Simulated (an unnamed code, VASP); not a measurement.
# One calculation of AlCr5N6, two programs

```
CELL_PARAMETERS angstrom
2.92620 0.00000 0.00000
-1.46310 2.53416 0.00000
0.00000 0.00000 14.27288
ATOMIC_POSITIONS crystal
Al 0.00000 0.00000 0.50000
Cr 0.33333 0.66667 0.83675
Cr 0.66667 0.33333 0.66817
Cr 0.33333 0.66667 0.33183
Cr 0.66667 0.33333 0.16325
Cr 0.00000 0.00000 0.00000
N 0.00000 0.00000 0.74932
N 0.33333 0.66667 0.58003
N 0.66667 0.33333 0.41997
N 0.00000 0.00000 0.25068
N 0.33333 0.66667 0.08350
N 0.66667 0.33333 0.91650
```

Alike in both runs: functional PBE; k mesh 6 × 6 × 1; occupations gaussian, width 0.1 eV; collinear spin.

The unnamed code relaxed the structure, and its values are those at the end. VASP's run is a single point on that final structure, the one shown.

|  | VASP | unnamed code |
| --- | --- | --- |
| version | VASP 6.6.1 | unnamed code |
| potentials or method | VASP PAW PBE potentials, release 64 (Al, Cr_pv, N) | scalar-relativistic, plane waves, PAW |
| plane-wave cutoff (eV) | 600 | 420 |
| valence electrons in the cell | 93 | 103 |

The unnamed code gave:

```
gap on the k mesh at the Fermi level (eV)                     : none
pressure (GPa)                                                : 0.1
rms of the force components (eV/Å)                            : 0.003
net moment per atom (μB)                                      : 1.01
size of the moment on the site where the two differ most (μB) : 2.21
```

Q: Which values does VASP return?

A: gap on the k mesh at the Fermi level (eV): none; pressure (GPa): 0.3; rms of the force components (eV/Å): 0.010; net moment per atom (μB): 1.02; size of the moment on the site where the two differ most (μB): 2.56.

Site moments also hang on the region over which each program counts them. A gap of «none» marks a metal or a gap that the smearing closes. VASP's potentials hold 93 valence electrons a cell and the unnamed code's 103, so a difference there can come from the potentials and not from the codes.

The k mesh is coarse, so the values compare programs but aren't converged.

Run times:

|  | unnamed code | VASP |
| --- | --- | --- |
| wall time | 7.2 min | not given |
| run on | 1 thread | 1 core |
| processor | Intel Xeon at 2.5 GHz (Skylake/Cascade Lake) | virtual AMD Turin |
| launch command | `dft run input.yaml --threads 1 --pin off --max-ram 2560MiB --backend cpu --events-out ev --progress --plain --runs-dir out` | `mpirun -np 1 vasp_std > vasp.out` |

Each run was timed once on a shared host, so it is rough. The unnamed code's time covers its whole relaxation, of 15 steps. The unnamed code was a development build. These times show the scale of the cost.
